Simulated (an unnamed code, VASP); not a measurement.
Two plane-wave programs on MoSe

```xyz
2
Lattice="0.0000 2.8929 2.8929 2.8929 0.0000 2.8929 2.8929 2.8929 0.0000" Properties=species:S:1:pos:R:3 pbc="T T T"
Mo    0.0000    0.0000    0.0000
Se    2.8929    2.8929    2.8929
```

Alike in both runs: task single point; functional PBE-based screened hybrid with a share of 0.15 of exact exchange and HFSCREEN = 0.2; k mesh 4 × 4 × 4; occupations fermi-dirac, width 0.05 eV; no spin polarisation.

```csv
,VASP,unnamed code
version,VASP 6.6.1,unnamed code
potentials or method,"VASP PAW PBE potentials, release 64 (Mo_sv, Se)",unnamed-code PAW
plane-wave cutoff (eV),520,420
valence electrons in the cell,20,30
```

|  | VASP | unnamed code | unnamed code less VASP |
| --- | --- | --- | --- |
| gap on the k mesh at the Fermi level (eV) | none | none | - |
| pressure (GPa) | -22.9 | -22.9 | -0.02 |

VASP's potentials were made for PBE, not for PBE-based screened hybrid. A gap of «none» marks a metal or a gap that the smearing closes. VASP's potentials hold 20 valence electrons a cell and the unnamed code's 30, so a difference there can come from the potentials and not from the codes.

The k mesh is coarse, so the values compare programs but aren't converged.

How long it took:

- unnamed code: 11 s of wall time on 1 NVIDIA H100 GPU, with 2 threads of an AMD EPYC 7R13 (Zen 3).

Each run was timed once on a host shared with other jobs, which can slow it. A time includes anything else that the run computed. The unnamed code was a development build.
